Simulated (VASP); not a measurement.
# FeCo (Pm-3m) in VASP: notebook

FeCo is run at these levels: PBEsol; tasks: elastic constants.

All numbers are computed with VASP 6.6.1; they aren't measurements. Logs are shortened: lines on timing, memory, paths and dates and some standing lists are left out, and cuts for length are marked.

## (1) The cell of the first run

The structure is cubic, space group Pm-3m (No. 221). The conventional cell has a = 2.762 Å, b = 2.762 Å, c = 2.762 Å, α = 90.00°, β = 90.00°, γ = 90.00°. Fe (site symmetry m-3m) has 8 Co at 2.39 Å and 6 Fe at 2.76 Å within 3.2 Å. Co (site symmetry m-3m) has 8 Fe at 2.39 Å and 6 Co at 2.76 Å within 3.2 Å.

## (2) Elastic constants, PBEsol, collinear spin, ferromagnetic start

INCAR

```
SYSTEM = FeCo
PREC = Accurate
ENCUT = 600
EDIFF = 1E-8
ISMEAR = -1
SIGMA = 0.05
LREAL = .FALSE.
LASPH = .TRUE.
NELM = 200
ALGO = Normal
ISIF = 3
LWAVE = .FALSE.
LCHARG = .FALSE.
ISPIN = 2
MAGMOM = 2.7 1.8
LORBIT = 11
LMAXMIX = 4
GGA = PS
NBANDS = 20
IBRION = 6
NFREE = 2
POTIM = 0.015
NSW = 1
GGA_COMPAT = .FALSE.
KPAR = 4
```

KPOINTS

```
regular mesh
0
G
  16 16 16
  0 0 0
```

POSCAR

```
FeCo
1.0
    2.7623995721      0.0000000000      0.0000000000
    0.0000000000      2.7623995721      0.0000000000
    0.0000000000      0.0000000000      2.7623995721
Fe Co
1 1
Direct
    0.5000000000      0.5000000000      0.5000000000
    0.0000000000      0.0000000000      0.0000000000
```

Potentials or basis: VASP PAW PBE potentials, release 64 (Fe, Co).

Command:

```bash
$ cat potpaw_PBE.64/Fe/POTCAR potpaw_PBE.64/Co/POTCAR > POTCAR
$ mpirun -np 4 vasp_std > vasp.out
```

OUTCAR:

```text
SYSTEM = FeCo
   PREC = Accurate
   ENCUT = 600
   EDIFF = 1E-8
   ISMEAR = -1
   LREAL = .FALSE.
   LASPH = .TRUE.
   NELM = 200
   ISIF = 3
   ISPIN = 2
   LORBIT = 11
   GGA = PS
   IBRION = 6
   NFREE = 2
   POTIM = 0.015
   NSW = 1

 ion  position               nearest neighbor table
   1  0.500  0.500  0.500-   2 2.39   2 2.39   2 2.39   2 2.39   2 2.39   2 2.39   2 2.39   2 2.39

   2  0.000  0.000  0.000-   1 2.39   1 2.39   1 2.39   1 2.39   1 2.39   1 2.39   1 2.39   1 2.39

  LATTYP: Found a simple cubic cell.
 ALAT       =     2.7623995721

  Lattice vectors:

 A1 = (   2.7623995721,   0.0000000000,   0.0000000000)
 A2 = (   0.0000000000,   2.7623995721,   0.0000000000)
 A3 = (   0.0000000000,   0.0000000000,   2.7623995721)

Analysis of symmetry for initial positions (statically):
=====================================================================
 Subroutine PRICEL returns:
 Original cell was already a primitive cell.

 Routine SETGRP: Setting up the symmetry group for a
 simple cubic supercell.

 Subroutine GETGRP returns: Found 48 space group operations
 (whereof 48 operations were pure point group operations)
 out of a pool of 48 trial point group operations.

The static configuration has the point symmetry O_h .

Analysis of symmetry for dynamics (positions and initial velocities):
=====================================================================
 Subroutine PRICEL returns:
 Original cell was already a primitive cell.

 Routine SETGRP: Setting up the symmetry group for a
 simple cubic supercell.

 Subroutine GETGRP returns: Found 48 space group operations
 (whereof 48 operations were pure point group operations)
 out of a pool of 48 trial point group operations.

The dynamic configuration has the point symmetry O_h .

Analysis of structural, dynamic, and magnetic symmetry:
=====================================================================
 Subroutine PRICEL returns:
 Original cell was already a primitive cell.

 Routine SETGRP: Setting up the symmetry group for a
 simple cubic supercell.

 Subroutine GETGRP returns: Found 48 space group operations
 (whereof 48 operations were pure point group operations)
 out of a pool of 48 trial point group operations.

The overall configuration has the point symmetry O_h .

 Subroutine INISYM returns: Found 48 space group operations
 (whereof 48 operations are pure point group operations),
 and found     1 'primitive' translations

----------------------------------------------------------------------------------------

                                     Primitive cell

  volume of cell :      21.0795

  direct lattice vectors                    reciprocal lattice vectors
     2.762399572  0.000000000  0.000000000     0.362004111  0.000000000  0.000000000
     0.000000000  2.762399572  0.000000000     0.000000000  0.362004111  0.000000000
     0.000000000  0.000000000  2.762399572     0.000000000  0.000000000  0.362004111

  length of vectors
     2.762399572  2.762399572  2.762399572     0.362004111  0.362004111  0.362004111

  position of ions in fractional coordinates (direct lattice)
     0.500000000  0.500000000  0.500000000
     0.000000000  0.000000000  0.000000000
[... 122 lines left out ...]
  ext. energy  EPLUGINS =         0.00000000
  ---------------------------------------------------
  free energy    TOTEN  =       -16.69283225 eV

  energy without entropy =      -16.67994834  energy(sigma->0) =      -16.68639029

------------------------ aborting loop because EDIFF is reached ----------------------------------------

  FORCE on cell =-STRESS in cart. coord.  units (eV):
  Direction    XX          YY          ZZ          XY          YZ          ZX
  --------------------------------------------------------------------------------------
  -------------------------------------------------------------------------------------
  Total        1.2108345      1.2108345      1.2108345     -0.0000000     -0.0000000      0.0000000
  in kB       92.0313662     92.0313662     92.0313662     -0.0000000     -0.0000000      0.0000000
  external PRESSURE =      92.0313662 kB  Pullay stress =       0.0000000 kB
[... 89 lines left out ...]
  FREE ENERGIE OF THE ION-ELECTRON SYSTEM (eV)
  ---------------------------------------------------
  free  energy   TOTEN  =       -16.6694494495 eV

  energy  without entropy=      -16.6565414744  energy(sigma->0) =      -16.66299546

[... ionic steps 4 to 14 ...]

--------------------------------------- Ionic step       15  -------------------------------------------

 number of electron      17.0000001 magnetization       4.3750677

------------------------ aborting loop because EDIFF is reached ----------------------------------------
[... 67 lines left out ...]
--------------------------------------- Ionic step       17  -------------------------------------------

 number of electron      17.0000000 magnetization       4.3750617

 Free energy of the ion-electron system (eV)
  ---------------------------------------------------
  ext. energy  EPLUGINS =         0.00000000
  ---------------------------------------------------
  free energy    TOTEN  =       -16.69198659 eV

  energy without entropy =      -16.67910972  energy(sigma->0) =      -16.68554816

 E-fermi :   8.9796     XC(G=0): -13.7229

 val. band max:        8.9794471663   @ k =   0.5000   0.3125   0.0000
 cond. band min:       8.9824808228   @ k =   0.4375   0.0625   0.0000
 fundamental gap:      0.0030336566
 Fermi energy:         8.9796389386

 spin component 1

 k-point     1 :       0.0000    0.0000    0.0000
  band No.  band energies     occupation
      1      -0.6216      1.00000
      2       3.1456      1.00000
      3       3.1469      1.00000
      4       5.7733      1.00000
      5       5.7745      1.00000
      6       5.7745      1.00000
[... 541 lines left out ...]
     19      31.6426      0.00000
     20      32.0028      0.00000

 [... further k-points ...]

 spin component 2

 k-point     1 :       0.0000    0.0000    0.0000
  band No.  band energies     occupation
      1      -0.3581      1.00000
      2       4.9004      1.00000
      3       4.9016      1.00000
      4       7.6501      1.00000
      5       7.6516      1.00000
      6       7.6516      1.00000
[... 572 lines left out ...]
  FREE ENERGIE OF THE ION-ELECTRON SYSTEM (eV)
  ---------------------------------------------------
  free  energy   TOTEN  =       -16.6919865925 eV

  energy  without entropy=      -16.6791097197  energy(sigma->0) =      -16.68554816

 INTERNAL STRAIN TENSORS FROM STRAINED CELLS
 ============================================

 INTERNAL STRAIN TENSOR FOR ION    1 for displacements in x,y,z  (eV/Angst):
          X           Y           Z          XY          YZ          ZX
  --------------------------------------------------------------------------------
  x     0.00000     0.00000     0.00000     0.00000     0.00000     0.00000
  y     0.00000     0.00000     0.00000     0.00000     0.00000     0.00000
  z     0.00000     0.00000     0.00000     0.00000     0.00000     0.00000

 INTERNAL STRAIN TENSORS FROM DISPLACED ATOMS
 ============================================

 INTERNAL STRAIN TENSOR FOR ION    1 for displacements in x,y,z  (eV/Angst):
          X           Y           Z          XY          YZ          ZX
  --------------------------------------------------------------------------------
  x     0.00000     0.00000     0.00000     0.00000     0.00000     0.00000
  y     0.00000     0.00000     0.00000     0.00000     0.00000     0.00000
  z     0.00000     0.00000     0.00000     0.00000     0.00000     0.00000

 INTERNAL STRAIN TENSOR FOR ION    2 for displacements in x,y,z  (eV/Angst):
          X           Y           Z          XY          YZ          ZX
  --------------------------------------------------------------------------------
  x     0.00000     0.00000     0.00000     0.00000     0.00000     0.00000
  y     0.00000     0.00000     0.00000     0.00000     0.00000     0.00000
  z     0.00000     0.00000     0.00000     0.00000     0.00000     0.00000

 Eigenvectors and eigenvalues of the dynamical matrix
 ----------------------------------------------------

   1 f  =    7.980021 THz    50.139949 2PiTHz  266.184839 cm-1    33.002699 meV
             X         Y         Z           dx          dy          dz
      1.381200  1.381200  1.381200     0.000000    0.716441    0.000000
      0.000000  0.000000  0.000000     0.000000   -0.697647    0.000000
[... 21 lines left out ...]
   6 f/i=    0.001238 THz     0.007781 2PiTHz    0.041306 cm-1     0.005121 meV
             X         Y         Z           dx          dy          dz
      1.381200  1.381200  1.381200     0.697647   -0.000000   -0.000000
      0.000000  0.000000  0.000000     0.716441   -0.000000    0.000000

--------------------------------------------------------------------------------------------------------

 ELASTIC MODULI CONTR FROM IONIC RELAXATION (kBar)
 Direction    XX          YY          ZZ          XY          YZ          ZX
 --------------------------------------------------------------------------------
 XX           0.0000      0.0000      0.0000      0.0000      0.0000      0.0000
 YY           0.0000      0.0000      0.0000      0.0000      0.0000      0.0000
 ZZ           0.0000      0.0000      0.0000      0.0000      0.0000      0.0000
 XY           0.0000      0.0000      0.0000      0.0000      0.0000      0.0000
 YZ           0.0000      0.0000      0.0000      0.0000      0.0000      0.0000
 ZX           0.0000      0.0000      0.0000      0.0000      0.0000      0.0000
 --------------------------------------------------------------------------------

 TOTAL ELASTIC MODULI (kBar)
 Direction    XX          YY          ZZ          XY          YZ          ZX
 --------------------------------------------------------------------------------
 XX        3375.5052   2135.7730   2135.7730     -0.0000      0.0000     -0.0000
 YY        2135.7730   3375.5052   2135.7730      0.0000     -0.0000     -0.0000
 ZZ        2135.7730   2135.7730   3375.5052      0.0000     -0.0000      0.0000
 XY          -0.0000      0.0000      0.0000   1663.4763      0.0000      0.0000
 YZ           0.0000     -0.0000     -0.0000      0.0000   1663.4763      0.0000
 ZX          -0.0000     -0.0000      0.0000      0.0000      0.0000   1663.4763
 --------------------------------------------------------------------------------

 total charge

# of ion       s       p       d       tot
------------------------------------------
    1        0.511   0.607   6.235   7.353
    2        0.521   0.588   7.295   8.404
--------------------------------------------------
tot          1.032   1.195  13.530  15.756

 magnetization (x)

# of ion       s       p       d       tot
------------------------------------------
    1       -0.003  -0.040   2.679   2.636
    2       -0.009  -0.046   1.771   1.715
--------------------------------------------------
tot         -0.012  -0.086   4.450   4.351
```

Run time: 24 min. Hardware: 4 MPI ranks of AMD EPYC 9R45 (Zen 5), shared host; peak memory 1.5 GiB.

Results:

```yaml
Net_moment: 4.38 μB per cell
Site_moments: Fe +2.64; Co +1.72 μB
Valence_electrons_inside_the_program's_atomic_spheres: Fe 7.35; Co 8.40
Elastic_constants_C11_C12_C44: 347, 223, 166 GPa
Voigt_bulk_modulus: 264 GPa
Highest_phonon_frequency_at_Γ: 266 cm⁻¹
```

Phonon frequencies in cm⁻¹ (negative: imaginary):
```csv
q point,frequencies
"(0.000, 0.000, 0.000)",0 0 0 266 266 266
```

Elastic tensor in Voigt notation (GPa, in the Cartesian axes of the cell as first typed):
```
347 223 223   0   0   0
223 347 223   0   0   0
223 223 347   0   0   0
  0   0   0 166   0   0
  0   0   0   0 166   0
  0   0   0   0   0 166
```

Clamped-ion elastic tensor (GPa):
```
347 223 223   0   0   0
223 347 223   0   0   0
223 223 347   0   0   0
  0   0   0 166   0   0
  0   0   0   0 166   0
  0   0   0   0   0 166
```

Note on the elastic constants: the cell is under a pressure of 9.2 GPa, the mean of the first three numbers on the first "in kB" line of OUTCAR. With IBRION = 6, VASP's tables follow a convention in which the nine constants of the upper-left block (C11, C12, …, C33) lack the cell's pressure, while stability, moduli and sound speeds follow from the slopes of stress against strain, which include it. So 9.2 GPa was added to those nine, and the others, such as C44, are unchanged. That makes C11 347 GPa in place of 338, and the Voigt bulk modulus 264 GPa in place of 255. The table in the OUTCAR excerpt is as VASP printed it.

Caveat: the cell is under stress, which shifts elastic constants; the PAW data sets were made with another functional, which shifts forces and pressure a little.

## (3) Elastic constants, PBEsol, collinear spin, ferromagnetic start

This run uses another cell than the first one, of 10.98 Å³/atom.

INCAR

```
ALGO = Normal ; EDIFF = 1E-8
ENCUT = 600 ; GGA = PS
GGA_COMPAT = False ; IBRION = 6
ISIF = 3 ; ISMEAR = -1
ISPIN = 2 ; KPAR = 4
LASPH = True ; LCHARG = True
LMAXMIX = 4 ; LORBIT = 11
LREAL = False ; LWAVE = False
MAGMOM = 2.7 1.8 ; NELM = 200
NFREE = 2 ; NSW = 1
POTIM = 0.015 ; PREC = Accurate
SIGMA = 0.05
```

KPOINTS

```
k-points
0
Gamma
  16 16 16
```

POSCAR

```
FeCo
1.0
    2.8003819847      0.0000000000      0.0000000000
    0.0000000000      2.8003819847      0.0000000000
    0.0000000000      0.0000000000      2.8003819847
Fe Co
1 1
Direct
    0.5000000000      0.5000000000      0.5000000000
    0.0000000000      0.0000000000      0.0000000000
```

Potentials or basis: VASP PAW PBE potentials, release 64 (Fe, Co).

Command:

```bash
$ cat potpaw_PBE.64/Fe/POTCAR potpaw_PBE.64/Co/POTCAR > POTCAR
$ mpirun -np 4 vasp_std > vasp.out
```

It took 27 min on 4 MPI ranks of Intel Xeon Platinum 8259CL at 2.50GHz (Skylake/Cascade Lake), shared host; peak memory 1.2 GiB.

Results (log left out):

| Item | Value |
| --- | --- |
| Net moment | 4.44 μB per cell |
| Site moments | Fe +2.69; Co +1.73 μB |
| Valence electrons inside the program's atomic spheres | Fe 7.26; Co 8.32 |
| Elastic constants C11, C12, C44 | 296, 173, 142 GPa |
| Voigt bulk modulus | 214 GPa |
| Highest phonon frequency at Γ | 248 cm⁻¹ |

Phonon frequencies in cm⁻¹ (negative: imaginary):
```
              q point        frequencies
(0.000, 0.000, 0.000)  0 0 0 248 248 248
```

Elastic tensor in Voigt notation (GPa, in the Cartesian axes of the cell as first typed):
```
296 173 173   0   0   0
173 296 173   0   0   0
173 173 296   0   0   0
  0   0   0 142   0   0
  0   0   0   0 142   0
  0   0   0   0   0 142
```

Clamped-ion elastic tensor (GPa):
```
296 173 173   0   0   0
173 296 173   0   0   0
173 173 296   0   0   0
  0   0   0 142   0   0
  0   0   0   0 142   0
  0   0   0   0   0 142
```

Note on the elastic constants: here the cell is under a tension of 0.61 GPa (a pressure of −0.61 GPa), so 0.61 GPa was taken from the nine constants of the upper-left block (C11, C12, …, C33). That makes C11 296 GPa in place of 297.

Caveat: the PAW data sets were made with another functional, which shifts forces and pressure a little.
